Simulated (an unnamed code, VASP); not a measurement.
**MgSe: VASP beside the unnamed code**

```
Mg Se
1.0
     0.01667    2.94843    2.91911
     2.94843    0.01667    2.91911
     2.96510    2.96510    0.00000
Mg Se
1 1
Direct
  0.00116 0.00116 0.99884
  0.24884 0.24884 0.25116
```

Change from the starting cell: strained cell.

Alike in both runs: functional LDA; k mesh 6 × 6 × 6; occupations gaussian, width 0.02 eV; no spin polarisation.

The unnamed code relaxed the structure, and its values are those at the end. VASP's run is a single point on that final structure, the one shown.

```csv
,VASP,unnamed code
version,VASP 6.6.1,unnamed code
potentials or method,"VASP PAW LDA potentials, release 64 (Mg, Se), cutoff 600 eV","scalar-relativistic, plane waves, PAW"
valence electrons in the cell,8,26
```

|  | VASP | unnamed code | unnamed code less VASP |
| --- | --- | --- | --- |
| gap on the k mesh at the Fermi level (eV) | 2.52 | 2.50 | -0.019 |
| least direct gap on the mesh (eV) | 2.52 | 2.50 | -0.019 |
| pressure (GPa) | -0.3 | -0.1 | +0.15 |

LDA's correlation is that of Perdew and Zunger in VASP and of Perdew and Wang (1992) in the unnamed code. VASP's potentials hold 8 valence electrons a cell and the unnamed code's 26, so a difference there can come from the potentials and not from the codes. The unnamed code's warnings: stress scf threshold loose.

Run times:

|  | VASP | unnamed code |
| --- | --- | --- |
| wall time | not given | 3.9 s |
| run on | 1 core | 4 threads |
| processor | AMD EPYC 9R45 (Zen 5) | Arm Neoverse N1 |
| launch command | `mpirun -np 1 vasp_std > vasp.out` | `dft run input.yaml --threads 4 --pin off --max-ram 8192MiB --backend cpu --events-out ev --progress --plain --runs-dir out` |

Each time is that of a single run on a host shared with other jobs, which can slow it. The unnamed code's time covers its whole relaxation, of 2 steps. The unnamed code was a development build.
